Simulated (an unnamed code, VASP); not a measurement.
# AlIn5N6: VASP beside the unnamed code

```
CELL_PARAMETERS angstrom
3.25312 0.00000 0.00000
-1.62656 2.81729 0.00000
0.00000 0.00000 16.03892
ATOMIC_POSITIONS crystal
Al 0.00000 0.00000 0.00000
In 0.66667 0.33333 0.67128
In 0.00000 0.00000 0.50000
In 0.33333 0.66667 0.32872
In 0.66667 0.33333 0.15731
In 0.33333 0.66667 0.84269
N 0.00000 0.00000 0.75703
N 0.33333 0.66667 0.58569
N 0.66667 0.33333 0.41431
N 0.00000 0.00000 0.24297
N 0.33333 0.66667 0.06829
N 0.66667 0.33333 0.93171
```

Alike in both runs: functional PBE; k mesh 6 × 6 × 1; occupations gaussian, width 0.1 eV; no spin polarisation.

The unnamed code relaxed the structure, and its values are those at the end. VASP's run is a single point on that final structure, the one shown.

|  | VASP | unnamed code |
| --- | --- | --- |
| version | VASP 6.6.1 | unnamed code |
| potentials or method | VASP PAW PBE potentials, release 64 (Al, In_d, N) | scalar-relativistic, plane waves, PAW |
| plane-wave cutoff (eV) | 600 | 420 |
| valence electrons in the cell | 98 | 98 |

|  | VASP | unnamed code | unnamed code less VASP |
| --- | --- | --- | --- |
| gap on the k mesh at the Fermi level (eV) | 0.29 | 0.29 | 0.000 |
| least direct gap on the mesh (eV) | 0.29 | 0.29 | 0.000 |
| pressure (GPa) | 0.1 | 0.0 | -0.04 |
| rms of the force components (eV/Å) | 0.004 | 0.001 | -0.0032 |

With one functional, cell and mesh, what is left measures potentials, basis and numerics.

Run times:

|  | VASP | unnamed code |
| --- | --- | --- |
| wall time | not given | 59 s |
| run on | 1 core | 1 thread |
| processor | virtual AMD Turin | Arm Neoverse V1 |
| launch command | `mpirun -np 1 vasp_std > vasp.out` | `dft run input.yaml --threads 1 --pin off --max-ram 2560MiB --backend cpu --events-out ev --progress --plain --runs-dir out` |

Each time is that of a single run on a shared host, so it is rough. The unnamed code's time covers its whole relaxation, of 9 steps. The unnamed code was a development build.
